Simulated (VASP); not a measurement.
# ZnF2 (P4_2/mnm) in VASP: notebook

The runs below take ZnF2 through relaxation of shape and atoms at fixed volume, with PBE.

Everything below comes from runs of VASP 6.6.1. Logs are shortened: lines on timing, memory, paths and dates and some standing lists are left out, and cuts for length are marked.

### 1 The cell of the first run

It takes space group P4_2/mnm (No. 136, tetragonal). Conventional cell: a = 4.832 Å, b = 4.832 Å, c = 3.197 Å, α = 90.00°, β = 90.00°, γ = 90.00°. Zn (site symmetry mmm) has 6 F at 2.08 Å within 2.8 Å. F (site symmetry m2m) has 3 Zn at 2.08 Å and 1 F at 2.67 Å within 2.8 Å.

### 2 Relaxation of shape and atoms at fixed volume, PBE (12.44 Å³/atom)

INCAR reads:

```
ALGO = Normal
EDIFF = 1E-7
EDIFFG = -0.01
ENCUT = 600
GGA = PE
GGA_COMPAT = F
IBRION = 2
ISIF = 4
ISMEAR = 0
LASPH = T
LCHARG = F
LREAL = F
LWAVE = F
NELM = 120
NELMIN = 4
NSW = 60
PREC = Accurate
SIGMA = 0.05
```

KPOINTS reads:

```
k-points
0
Gamma
  6 6 10
```

POSCAR reads:

```
ZnF2
1.0
    4.8317801764      0.0000000000      0.0000000000
    0.0000000000      4.8317801764      0.0000000000
    0.0000000000      0.0000000000      3.1966436099
Zn F
2 4
Direct
    0.0000000000      0.0000000000      0.0000000000
    0.5000000000      0.5000000000      0.5000000000
    0.3043824408      0.3043824408      0.0000000000
    0.1956175592      0.8043824408      0.5000000000
    0.6956175592      0.6956175592      0.0000000000
    0.8043824408      0.1956175592      0.5000000000
```

Potentials or basis: VASP PAW PBE potentials, release 64 (Zn, F).

Launch:

```console
cat potpaw_PBE.64/Zn/POTCAR potpaw_PBE.64/F/POTCAR > POTCAR
mpirun -np 1 vasp_std > vasp.out
```

OUTCAR:

```text
EDIFF = 1E-7
   EDIFFG = -0.01
   ENCUT = 600
   GGA = PE
   IBRION = 2
   ISIF = 4
   ISMEAR = 0
   LASPH = T
   LREAL = F
   NELM = 120
   NELMIN = 4
   NSW = 60
   PREC = Accurate

 ion  position               nearest neighbor table
   1  0.000  0.000  0.000-   3 2.08   5 2.08   4 2.08   6 2.08   4 2.08   6 2.08
   2  0.500  0.500  0.500-   4 2.08   6 2.08   5 2.08   3 2.08   3 2.08   5 2.08
   3  0.304  0.304  0.000-   1 2.08   2 2.08   2 2.08
   4  0.196  0.804  0.500-   2 2.08   1 2.08   1 2.08
   5  0.696  0.696  0.000-   1 2.08   2 2.08   2 2.08
   6  0.804  0.196  0.500-   2 2.08   1 2.08   1 2.08

  LATTYP: Found a simple tetragonal cell.
 ALAT       =     4.8317801764
 C/A-ratio  =     0.6615871363

  Lattice vectors:

 A1 = (   4.8317801764,   0.0000000000,   0.0000000000)
 A2 = (   0.0000000000,   4.8317801764,   0.0000000000)
 A3 = (   0.0000000000,   0.0000000000,   3.1966436099)

Analysis of symmetry for initial positions (statically):
=====================================================================
 Subroutine PRICEL returns:
 Original cell was already a primitive cell.

 Routine SETGRP: Setting up the symmetry group for a
 simple tetragonal supercell.

 Subroutine GETGRP returns: Found 16 space group operations
 (whereof  8 operations were pure point group operations)
 out of a pool of 16 trial point group operations.

The static configuration has the point symmetry D_2h.
 The point group associated with its full space group is D_4h.

Analysis of symmetry for dynamics (positions and initial velocities):
=====================================================================
 Subroutine PRICEL returns:
 Original cell was already a primitive cell.

 Routine SETGRP: Setting up the symmetry group for a
 simple tetragonal supercell.

 Subroutine GETGRP returns: Found 16 space group operations
 (whereof  8 operations were pure point group operations)
 out of a pool of 16 trial point group operations.

The dynamic configuration has the point symmetry D_2h.
 The point group associated with its full space group is D_4h.

 Subroutine INISYM returns: Found 16 space group operations
 (whereof  8 operations are pure point group operations),
 and found     1 'primitive' translations

----------------------------------------------------------------------------------------

                                     Primitive cell

  volume of cell :      74.6292

  direct lattice vectors                    reciprocal lattice vectors
     4.831780176  0.000000000  0.000000000     0.206963058  0.000000000  0.000000000
     0.000000000  4.831780176  0.000000000     0.000000000  0.206963058  0.000000000
     0.000000000  0.000000000  3.196643610     0.000000000  0.000000000  0.312828117

  length of vectors
     4.831780176  4.831780176  3.196643610     0.206963058  0.206963058  0.312828117

  position of ions in fractional coordinates (direct lattice)
     0.000000000  0.000000000  0.000000000
     0.500000000  0.500000000  0.500000000
     0.304382441  0.304382441  0.000000000
     0.195617559  0.804382441  0.500000000
     0.695617559  0.695617559  0.000000000
     0.804382441  0.195617559  0.500000000

  ion indices of the primitive-cell ions
   primitive index   ion index
                 1           1
                 2           2
                 3           3
                 4           4
                 5           5
                 6           6

----------------------------------------------------------------------------------------

 KPOINTS: k-points

Automatic generation of k-mesh.
 Grid dimensions read from file:
 generate k-points for:    6    6   10

 Generating k-lattice:

  Cartesian coordinates                     Fractional coordinates (reciprocal lattice)
     0.034493843  0.000000000  0.000000000     0.166666667  0.000000000  0.000000000
     0.000000000  0.034493843  0.000000000     0.000000000  0.166666667  0.000000000
     0.000000000  0.000000000  0.031282812     0.000000000  0.000000000  0.100000000

  Length of vectors
     0.034493843  0.034493843  0.031282812

  Shift w.r.t. Gamma in fractional coordinates (k-lattice)
     0.000000000  0.000000000  0.000000000

 Subroutine IBZKPT returns following result:
 ===========================================

 Found     60 irreducible k-points:

 Following reciprocal coordinates:
            Coordinates               Weight
  0.000000  0.000000  0.000000      1.000000
  0.166667  0.000000  0.000000      4.000000
  0.333333  0.000000  0.000000      4.000000
  0.500000  0.000000  0.000000      2.000000
  0.166667  0.166667  0.000000      4.000000
  0.333333  0.166667  0.000000      8.000000
[... 16 lines left out ...]
  0.333333  0.000000  0.200000      8.000000
  0.500000  0.000000  0.200000      4.000000
 [... further k-points ...]
   k-points           NKPTS =     60   k-points in BZ     NKDIM =     60   number of bands    NBANDS=     31
   number of dos      NEDOS =    301   number of ions     NIONS =      6
   total plane-waves  NPLWV =  44800
   dimension x,y,z NGX =    40 NGY =   40 NGZ =   28
   dimension x,y,z NGXF=    80 NGYF=   80 NGZF=   56
   ions per type =               2   4
   NGX,Y,Z   is equivalent  to a cutoff of  13.76, 13.76, 14.56 a.u.
   NGXF,Y,Z  is equivalent  to a cutoff of  27.53, 27.53, 29.12 a.u.
 SYSTEM =  unknown system
   PREC   = accura    normal or accurate (medium, high low for compatibility)
   ISTART =      0    job   : 0-new  1-cont  2-samecut
   ICHARG =      2    charge: 1-file 2-atom 10-const
   ISPIN  =      1    spin polarized calculation?
   LNONCOLLINEAR =      F non collinear calculations
   LSORBIT =      F    spin-orbit coupling
   LASPH  =      T    aspherical Exc in radial PAW
   ENCUT  =  600.0 eV  44.10 Ry    6.64 a.u.   9.65  9.65  6.38*2*pi/ulx,y,z
   NELM   =    120;   NELMIN=  4; NELMDL= -5     # of ELM steps
   EDIFF  = 0.1E-06   stopping-criterion for ELM
   LREAL  =      F    real-space projection
   EDIFFG = -.1E-01   stopping-criterion for IOM
   NSW    =     60    number of steps for IOM
   IBRION =      2    ionic relax: 0-MD 1-quasi-New 2-CG
   NFREE  =      1    steps in history (QN), initial steepest desc. (CG)
   ISIF   =      4    stress and relaxation
   ISYM   =      2    0-nonsym 1-usesym 2-fastsym
   POTIM  = 0.5000    time-step for ionic-motion
   TEBEG  =    0.0;   TEEND  =   0.0 temperature during run
   PSTRESS=    0.0 pullay stress
   NELECT =      52.0000    total number of electrons
   NUPDOWN=      -1.0000    fix difference up-down
   EMIN   =  10.00;   EMAX   =-10.00  energy-range for DOS
   EFERMI =   0.00;   METHOD = LEGACY
   ISMEAR =     0;   SIGMA  =   0.05  broadening in eV -4-tet -1-fermi 0-gaus
   EFERMI_NEDOS =   21; number of points for ismear=-14 and -15
   IALGO  =     38    algorithm
   IMIX   =      4    mixing-type and parameters
     AMIX     =   0.40;   BMIX     =  1.00
     AMIX_MAG =   1.60;   BMIX_MAG =  1.00
  volume/ion in A,a.u.               =      12.44        83.94
  Fermi-wavevector in a.u.,A,eV,Ry     =   1.451353  2.742660 28.659664  2.106426
  Thomas-Fermi vector in A             =   2.568860
   LORBIT       =      0    0 simple, 1 ext, 2 COOP (PROOUT), +10 PAW based schemes
   GGA     = PE    functional components
   LHFCALC =     F    Hartree Fock is set to
   AEXX    =    0.0000 exact exchange contribution
   IVDW    =     0    specifies the selected vdW correction
   LEPSILON=     F    determine dielectric tensor
   LRPA    =     F    only Hartree local field effects (RPA)
 conjugate gradient relaxation of ions
 non-spin polarized calculation
 Gauss-broadening in eV      SIGMA  =   0.05
  energy-cutoff  :      600.00
  volume of cell :       74.63
 maximum number of plane-waves:      2528
 NGX is ok and might be reduce to    40

--------------------------------------- Ionic step        1  -------------------------------------------

 number of electron      51.9999968 magnetization

 Free energy of the ion-electron system (eV)
  ---------------------------------------------------
  ext. energy  EPLUGINS =         0.00000000
  ---------------------------------------------------
  free energy    TOTEN  =       -23.25066929 eV

  energy without entropy =      -23.25066929  energy(sigma->0) =      -23.25066929

------------------------ aborting loop because EDIFF is reached ----------------------------------------

  FORCE on cell =-STRESS in cart. coord.  units (eV):
  Direction    XX          YY          ZZ          XY          YZ          ZX
  --------------------------------------------------------------------------------------
  -------------------------------------------------------------------------------------
  Total       -0.7357348     -0.7357348     -0.8350576      0.0000000      0.0000000      0.0000000
  in kB      -15.7951335    -15.7951335    -17.9274483      0.0000000      0.0000000      0.0000000
  external PRESSURE =     -16.5059051 kB  Pullay stress =       0.0000000 kB

 VOLUME and BASIS-vectors are now :
 -----------------------------------------------------------------------------
  energy-cutoff  :      600.00
  volume of cell :       74.63
      direct lattice vectors                 reciprocal lattice vectors
     4.831780176  0.000000000  0.000000000     0.206963058  0.000000000  0.000000000
     0.000000000  4.831780176  0.000000000     0.000000000  0.206963058  0.000000000
     0.000000000  0.000000000  3.196643610     0.000000000  0.000000000  0.312828117
[... 41 lines left out ...]
 POSITION                                       TOTAL-FORCE (eV/Angst)
 -----------------------------------------------------------------------------------
      0.00000      0.00000      3.19494         0.000000     -0.000000      0.000000
      2.41653      2.41653      1.59747         0.000000     -0.000000      0.000000
      1.47184      1.47184      3.19494         0.010698      0.010698      0.000000
      0.94469      3.88837      1.59747        -0.010698      0.010698      0.000000
      3.36123      3.36123      0.00000        -0.010698     -0.010698     -0.000000
      3.88837      0.94469      1.59747         0.010698     -0.010698     -0.000000
 -----------------------------------------------------------------------------------
    total drift:                               -0.000000      0.000000      0.000000

  FREE ENERGIE OF THE ION-ELECTRON SYSTEM (eV)
  ---------------------------------------------------
  free  energy   TOTEN  =       -23.2507931462 eV

  energy  without entropy=      -23.2507931462  energy(sigma->0) =      -23.25079315

--------------------------------------- Ionic step        3  -------------------------------------------

 number of electron      51.9999968 magnetization

 Free energy of the ion-electron system (eV)
  ---------------------------------------------------
  ext. energy  EPLUGINS =         0.00000000
  ---------------------------------------------------
  free energy    TOTEN  =       -23.25091469 eV

  energy without entropy =      -23.25091469  energy(sigma->0) =      -23.25091469

 E-fermi :  -1.6914     XC(G=0):  -9.8900

 val. band max:       -1.9062657420   @ k =   0.5000   0.0000   0.5000
 cond. band min:       1.5146489278   @ k =   0.0000   0.0000   0.0000
 fundamental gap:      3.4209146697
 Fermi energy:        -1.6914275681

 k-point     1 :       0.0000    0.0000    0.0000
  band No.  band energies     occupation
      1     -23.1502      2.00000
      2     -22.5023      2.00000
      3     -22.5023      2.00000
      4     -22.4828      2.00000
      5      -7.4461      2.00000
      6      -6.7299      2.00000
[... 805 lines left out ...]
     30       9.2183      0.00000
     31      10.6201      0.00000

 [... further k-points ...]
[... 5 lines left out ...]
  --------------------------------------------------------------------------------------
  -------------------------------------------------------------------------------------
  Total       -0.7230908     -0.7230908     -0.7477780     -0.0000000      0.0000000      0.0000000
  in kB      -15.5236863    -15.5236863    -16.0536833     -0.0000000      0.0000000      0.0000000
  external PRESSURE =     -15.7003519 kB  Pullay stress =       0.0000000 kB

 VOLUME and BASIS-vectors are now :
 -----------------------------------------------------------------------------
  energy-cutoff  :      600.00
  volume of cell :       74.63
      direct lattice vectors                 reciprocal lattice vectors
     4.835456484  0.000000000  0.000000000     0.206805708 -0.000000000  0.000000000
     0.000000000  4.835456484  0.000000000    -0.000000000  0.206805708  0.000000000
     0.000000000  0.000000000  3.191784761     0.000000000  0.000000000  0.313304334

 POSITION                                       TOTAL-FORCE (eV/Angst)
 -----------------------------------------------------------------------------------
      4.83546      0.00000      0.00000        -0.000000      0.000000      0.000000
      2.41773      2.41773      1.59589        -0.000000      0.000000      0.000000
      1.47394      1.47394      0.00000         0.002214      0.002214      0.000000
      0.94379      3.89167      1.59589        -0.002214      0.002214      0.000000
      3.36151      3.36151      0.00000        -0.002214     -0.002214      0.000000
      3.89167      0.94379      1.59589         0.002214     -0.002214      0.000000
 -----------------------------------------------------------------------------------
    total drift:                                0.000000      0.000000     -0.000000

  FREE ENERGIE OF THE ION-ELECTRON SYSTEM (eV)
  ---------------------------------------------------
  free  energy   TOTEN  =       -23.2509146910 eV

  energy  without entropy=      -23.2509146910  energy(sigma->0) =      -23.25091469

 reached required accuracy - stopping structural energy minimisation
```

It took 3.9 min on 1 thread of Oxide Virtual Turin-like, shared host; peak memory 0.26 GiB.

What came out:

| Property | Result |
| --- | --- |
| Free energy | -23.2509 eV |
| Energy gained by relaxing | 0.0 meV/atom |
| Ionic steps | 3 |
| Pressure after relaxing | -1.6 GPa |
| Largest force after relaxing | 0.003 eV/Å |
| Band gap on the k mesh | 3.42 eV (least direct gap 3.44 eV) |

Forces in eV/Å, atoms in the order of the input:
```
Zn   0.000  0.000  0.000
Zn   0.000  0.000  0.000
F    0.002  0.002  0.000
F   -0.002  0.002  0.000
F   -0.002 -0.002  0.000
F    0.002 -0.002  0.000
```

The path:
| step | energy change (eV) | largest force (eV/Å) | pressure (GPa) | volume (Å³) |
| --- | --- | --- | --- | --- |
| 1 | 0.0000 | 0.0217 | -1.65 | 74.63 |
| 2 | -0.0001 | 0.0151 | -1.63 | 74.63 |
| 3 | -0.0002 | 0.0031 | -1.57 | 74.63 |

Final structure:
```yaml
crystal:
  lattice:
    - [4.83546, 0.00000, 0.00000]
    - [0.00000, 4.83546, 0.00000]
    - [0.00000, 0.00000, 3.19178]
  atoms:
    - { symbol: Zn, position: [0.00000, 0.00000, 0.00000] }
    - { symbol: Zn, position: [0.50000, 0.50000, 0.50000] }
    - { symbol: F, position: [0.30482, 0.30482, 0.00000] }
    - { symbol: F, position: [0.19518, 0.80482, 0.50000] }
    - { symbol: F, position: [0.69518, 0.69518, 0.00000] }
    - { symbol: F, position: [0.80482, 0.19518, 0.50000] }
```

Levels at points of the mesh, in eV from the valence-band top:
```csv
k point,band 23,band 24,band 25,band 26,band 27,band 28,band 29,band 30
"(0.00, 0.00, 0.00)",-0.80,-0.21,-0.21,-0.02,3.42,8.89,9.65,9.65
"(0.50, 0.00, 0.00)",-0.53,-0.53,-0.27,-0.27,5.90,5.90,10.50,10.50
"(0.50, 0.50, 0.00)",-0.97,-0.97,-0.23,-0.23,6.70,6.70,9.13,9.13
"(0.00, 0.00, 0.50)",-1.07,-1.07,-1.05,-1.05,7.96,7.96,11.67,11.67
"(0.50, 0.00, 0.50)",-1.05,-1.05,0.00,0.00,8.38,8.38,10.24,10.24
"(0.50, 0.50, 0.50)",-1.05,-1.05,-0.74,-0.74,7.79,7.79,11.44,11.44
```

A k mesh can miss the band edges. Expect the measured gap to be larger: semilocal functionals such as PBE lack the derivative discontinuity.

[end of part 1 of 2]
